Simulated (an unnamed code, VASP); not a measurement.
**One calculation of Rh, two programs**

Contents of POSCAR:

```
Rh
1.0
    0.0000000000      1.8920422500      1.8920422500
    1.9015500000     -0.0095077500      1.9015500000
    1.9015500000      1.9015500000     -0.0095077500
Rh
1
Direct
    0.0000000000      0.0000000000      0.0000000000
```

INCAR.step1

```
PREC = Accurate
ENCUT = 520
ISMEAR = 0
SIGMA = 0.15
LREAL = False
LASPH = True
NELM = 100
NBANDS = 14
GGA = PE
ALGO = Normal
EDIFF = 1E-4
LWAVE = True
LCHARG = False
```

Contents of INCAR.step2:

```
PREC = Accurate
ENCUT = 520
EDIFF = 1E-6
ISMEAR = 0
SIGMA = 0.15
LREAL = False
LASPH = True
NELM = 100
ALGO = Normal
ISIF = 2
LWAVE = False
LCHARG = False
METAGGA = R2SCAN
LMIXTAU = True
NBANDS = 14
ISTART = 1
```

Contents of KPOINTS:

```
Automatic mesh
0
Gamma
  22 22 22
```

Input for the unnamed code:

```yaml
crystal:
  lattice:
    - [0.0, 1.89204225, 1.89204225]
    - [1.90155, -0.00950775, 1.90155]
    - [1.90155, 1.90155, -0.00950775]
  atoms:
    - { symbol: Rh, position: [0.0, 0.0, 0.0] }
basis:
  ecutwfc: 500
kpoints:
  mp_grid: { grid: [22, 22, 22] }
hamiltonian:
  xc: r2scan
scf:
  occupations: { method: gaussian, width: 0.15 }
output:
  forces: true
  stress: true
  eigenvalues: true
```

Change from the starting cell: strain -0.0100 x Voigt [0, 0, 0, 1, 0, 0], atoms carried along.

Alike in both runs: task single point; functional r2SCAN; k mesh 22 × 22 × 22; occupations gaussian, width 0.15 eV; no spin polarisation.

|  | VASP | unnamed code |
| --- | --- | --- |
| version | VASP 6.6.1 | unnamed code |
| potentials or method | VASP PAW PBE potentials, release 64 (Rh_pv) | scalar-relativistic, plane waves, PAW |
| plane-wave cutoff (eV) | 520 | 500 |
| valence electrons in the cell | 15 | 17 |

The unnamed code gave:

```
gap on the k mesh at the Fermi level (eV)                     : none
pressure (GPa)                                                : -0.6
traceless stress, the component that is largest in VASP (GPa) : 1.98
```

**Question.** Which values does VASP return?

**Answer.** gap on the k mesh at the Fermi level (eV): none; pressure (GPa): 0.8; traceless stress, the component that is largest in VASP (GPa): 2.01.

VASP's potentials were made for PBE, not for r2SCAN. A gap of «none» marks a metal or a gap that the smearing closes. The functional is the same, so the differences come from potentials, cutoffs and numerics. VASP's potentials hold 15 valence electrons a cell and the unnamed code's 17, so a difference there can come from the potentials and not from the codes.

Cost of the runs:

- unnamed code: 36 s of wall time on 1 thread of an Arm Neoverse V1, started by `dft run input.yaml --threads 1 --pin off --max-ram 2560MiB --backend cpu --events-out ev --progress --plain --runs-dir out`.

Each time is that of a single run on a shared host, so it is rough. A run may also have computed things that aren't shown. The unnamed code was a development build.
